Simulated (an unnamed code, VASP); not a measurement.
# Na2TeO2: VASP beside the unnamed code

INCAR

```
SYSTEM = Na2TeO2
PREC = Accurate ; ENCUT = 520
EDIFF = 1E-7 ; ISMEAR = -1
SIGMA = 0.1 ; LREAL = .False.
LASPH = .True. ; NELM = 80
ALGO = Normal ; ISIF = 2
LWAVE = .False. ; LCHARG = .False.
GGA = PS ; NBANDS = 24
```

The input KPOINTS:

```
Automatic mesh
0
Gamma
  10 10 5
  0 0 0
```

The input POSCAR:

```
Na2TeO2
1.0
    3.8467020000      0.0000000000      0.0000000000
   -1.9233510000      3.3313460000      0.0000000000
    0.0000000000      0.0000000000      6.7463620000
O Te Na
2 1 2
Direct
    0.3333000000      0.6667000000      0.6200000000
    0.6667000000      0.3333000000      0.3800000000
    0.0000000000      0.0000000000      0.0000000000
    0.3333000000      0.6667000000      0.2900000000
    0.6667000000      0.3333000000      0.7100000000
```

Input for the unnamed code:

```yaml
crystal:
  lattice:
    - [3.846702, 0.0, 0.0]
    - [-1.923351, 3.331346, 0.0]
    - [0.0, 0.0, 6.746362]
  atoms:
    - { symbol: O, position: [0.3333, 0.6667, 0.62] }
    - { symbol: O, position: [0.6667, 0.3333, 0.38] }
    - { symbol: Te, position: [0.0, 0.0, 0.0] }
    - { symbol: Na, position: [0.3333, 0.6667, 0.29] }
    - { symbol: Na, position: [0.6667, 0.3333, 0.71] }
  symmetry: { tolerance: 0.0003 }
kpoints:
  mp_grid: { grid: [10, 10, 5], shift: [0, 0, 0] }
magnetization:
  spin_polarized: false
scf:
  occupations: { method: fermi_dirac }
  lower_state_search: "off"
  max_iter: 200
hamiltonian:
  pseudopotentials: { kind: paw }
  xc: pbesol
basis:
  ecutwfc: 420
  fft_grid_basis: typed
output:
  forces: true
  stress: true
  eigenvalues: true
  bader: true
  populations: true
  elf: true
  write_potential: true
  volumetric_format: npy
  dos:
    e_range: [-12, 8]
    de: 0.05
    projected: { site_lists: { Na: [Na], O: [O], Te: [Te] } }
checkpoint:
  read: saved_state
```

Alike in both runs: task single point; functional PBEsol; k mesh 10 × 10 × 5; no spin polarisation.

```csv
,VASP,unnamed code
version,VASP 6.6.1,unnamed code
potentials or method,"VASP PAW PBE potentials, release 64 (O, Te, Na_pv)",PAW plane waves
plane-wave cutoff (eV),520,420
occupations,"fermi-dirac, width 0.1 eV",fermi-dirac
valence electrons in the cell,32,46
```

The unnamed code gave:

* pressure (GPa): 0.0
* traceless stress, the component that is largest in VASP (GPa): 0.49
* rms of the force components (eV/Å): 0.623

What did VASP give for the same quantities?

Pressure (GPa): 0.1; traceless stress, the component that is largest in VASP (GPa): 0.52; rms of the force components (eV/Å): 0.620.

VASP's potentials were made for PBE, not for PBEsol. Atom by atom the forces differ by 0.008 eV/Å (rms over components). VASP's potentials hold 32 valence electrons a cell and the unnamed code's 46, so a difference there can come from the potentials and not from the codes. The unnamed code's warnings: structure snapped to symmetry.

Neither program's run includes spin-orbit coupling.
